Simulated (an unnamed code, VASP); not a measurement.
LaN in VASP and in the unnamed code

```xyz
4
Lattice="4.1362 0.0000 0.0000 -2.0681 3.5821 0.0000 0.0000 0.0000 5.9226" Properties=species:S:1:pos:R:3 pbc="T T T"
La   -0.0242    2.3746    5.8793
La    2.0592    1.1857    2.9177
N    -0.0055    2.3813    2.4036
N     2.0408    1.1797    5.3650
```

Alike in both runs: task single point; functional LDA; k mesh 6 × 6 × 4; no spin polarisation.

```csv
,VASP,unnamed code
version,VASP 6.6.1,unnamed code
potentials or method,"VASP PAW LDA potentials, release 64 (La, N), cutoff 520 eV","plane waves, PAW"
occupations,"gaussian, width 0.01 eV",fixed
valence electrons in the cell,32,32
```

|  | VASP | unnamed code | unnamed code less VASP |
| --- | --- | --- | --- |
| rms of the force components (eV/Å) | 0.012 | 0.012 | +0.0001 |

LDA's correlation is that of Perdew and Zunger in VASP and of Perdew and Wang (1992) in the unnamed code. Atom by atom the forces differ by 0.001 eV/Å (rms over components).

Neither program's run includes spin-orbit coupling.
